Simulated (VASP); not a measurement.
A run of VASP 6.6.1 is set up as follows.

File INCAR:

```
SYSTEM = Li2TaO3
ALGO = Normal ; EDIFF = 1E-6
ENCUT = 880 ; GGA = PE
GGA_COMPAT = .False. ; ISIF = 2
ISMEAR = 0 ; LASPH = .True.
LCHARG = .True. ; LELF = .True.
LREAL = .False. ; LVHAR = .True.
LWAVE = .False. ; NBANDS = 28
NELM = 120 ; PREC = Accurate
SIGMA = 0.1
```

The input KPOINTS:

```
k-points
0
Gamma
  12 12 12
  0 0 0
```

The input POSCAR:

```
Li2TaO3
1.0
    0.0000000000      2.1643285137      6.1822226858
    2.1642578394      0.0000000000      6.1822226858
    2.1642578394      2.1643285137      0.0000000000
Li Ta O
2 1 3
Direct
    0.3148771667      0.3148771667      0.6851228333
    0.6851228333      0.6851228333      0.3148771667
    0.0000000000      0.0000000000      0.0000000000
    0.5000000000      0.5000000000      0.5000000000
    0.8438502136      0.8438502136      0.1561497864
    0.1561497864      0.1561497864      0.8438502136
```

Potentials or basis: VASP PAW PBE potentials, release 64 (Li_sv, Ta_sv_GW, O).

Command:

```sh
$ cat potpaw_PBE.64/Li_sv/POTCAR potpaw_PBE.64/Ta_sv_GW/POTCAR potpaw_PBE.64/O/POTCAR > POTCAR
$ mpirun -np 1 vasp_std > vasp.out
```

Q: What does it give for the pressure?

A: 0.2 GPa.

Q: Predict the largest force.

A: 0.060 eV/Å.

Q: Estimate the band gap on the k mesh.

A: Zero (an odd number of electrons rules out a gap without spin polarisation).

Forces on the atoms (eV/Å):
```
Li   0.000  0.000 -0.004
Li   0.000  0.000  0.004
Ta   0.000  0.000  0.000
O    0.000  0.000  0.000
O    0.000  0.000 -0.060
O    0.000  0.000  0.060
```

Caveat: spin-orbit coupling is left out, which moves the levels of the heavy elements; an odd number of electrons without spin polarisation forces a metal; a magnetic or distorted state may lie lower.

The PBE single point behind this (6 atoms in its input) took 38 min (wall time) on one MPI rank of Intel Xeon 6975P-C (Granite Rapids). The host was shared, so the time is rough.
